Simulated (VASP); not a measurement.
A run of VASP 6.6.1 is set up as follows.

Contents of INCAR:

```
PREC = Accurate
ENCUT = 520
EDIFF = 1E-6
ISMEAR = 0
SIGMA = 0.1
LREAL = F
LASPH = T
NELM = 80
ALGO = Fast
ISIF = 2
LWAVE = F
LCHARG = F
GGA = PE
NBANDS = 16
```

File KPOINTS:

```
regular mesh
0
Gamma
  18 18 10
```

POSCAR

```
Ir
1.0
    2.7480994111      0.0000000000      0.0000000000
   -1.3740497055      2.3799239021      0.0000000000
    0.0000000000      0.0000000000      4.4531084143
Ir
2
Direct
    0.6666666667      0.3333333333      0.2500000000
    0.3333333333      0.6666666667      0.7500000000
```

Potentials or basis: VASP PAW PBE potentials, release 64 (Ir).

Launch:

```sh
$ cat potpaw_PBE.64/Ir/POTCAR > POTCAR
$ mpirun -np 1 vasp_std > vasp.out
```

(1) Predict the pressure.

(2) What does it give for the band gap on the k mesh?

Results:

(1) 0.5 GPa.

(2) zero (bands 9 and 10 overlap by 3.18 eV).

Caveat: spin-orbit coupling is left out, which moves the levels of the heavy elements.

The PBE single point behind this (2 atoms in its input) took 78 s on one MPI rank of Intel Xeon Platinum 8488C (Sapphire Rapids). The host was shared, so the time is rough.
